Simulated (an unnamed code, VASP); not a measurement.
**Co in VASP and in the unnamed code**

```xyz
2
Lattice="2.4274 0.0000 0.0000 -1.2137 2.1022 0.0000 0.0000 0.0000 3.9230" Properties=species:S:1:pos:R:3 pbc="T T T"
Co    0.0000    1.4014    0.9808
Co    1.2137    0.7007    2.9423
```

Alike in both runs: task single point; functional LDA; k mesh 15 × 15 × 8; occupations methfessel-paxton of order 1, width 0.6 eV; collinear spin.

|  | VASP | unnamed code |
| --- | --- | --- |
| version | VASP 6.6.1 | unnamed code |
| potentials or method | VASP PAW LDA potentials, release 64 (Co_sv) | plane waves (420 eV) with PAW, scalar-relativistic |
| plane-wave cutoff (eV) | 690 | 420 |
| valence electrons in the cell | 34 | 34 |

The unnamed code gave:

- pressure (GPa): -1.3
- traceless stress, the component that is largest in VASP (GPa): -0.23
- net moment per atom (μB): 1.47
- size of the moment on the site where the two differ most (μB): 1.51

**Question.** Estimate VASP's values.

**Answer.** Pressure (GPa): -3.4; traceless stress, the component that is largest in VASP (GPa): -0.61; net moment per atom (μB): 1.39; size of the moment on the site where the two differ most (μB): 1.42.

The unnamed code warns that its potentials were made for another functional, while VASP's fit it. LDA's correlation is that of Perdew and Zunger in VASP and of Perdew and Wang (1992) in the unnamed code. Site moments also hang on the region over which each program counts them. The unnamed code's warnings: stability check not made.

Run times:

|  | VASP | unnamed code |
| --- | --- | --- |
| wall time | not given | 7 s |
| run on | 1 core | 2 threads |
| processor | Intel Xeon 6975P-C (Granite Rapids) | Arm Neoverse V1 |
| launch command | `mpirun -np 1 vasp_std > vasp.out` | `dft run input.yaml --threads 2 --pin off --max-ram 5120MiB --backend cpu --events-out ev --progress --plain --runs-dir out` |

Each run was timed once on a shared host, so it is rough. A time includes anything else that the run computed. The unnamed code was a development build.
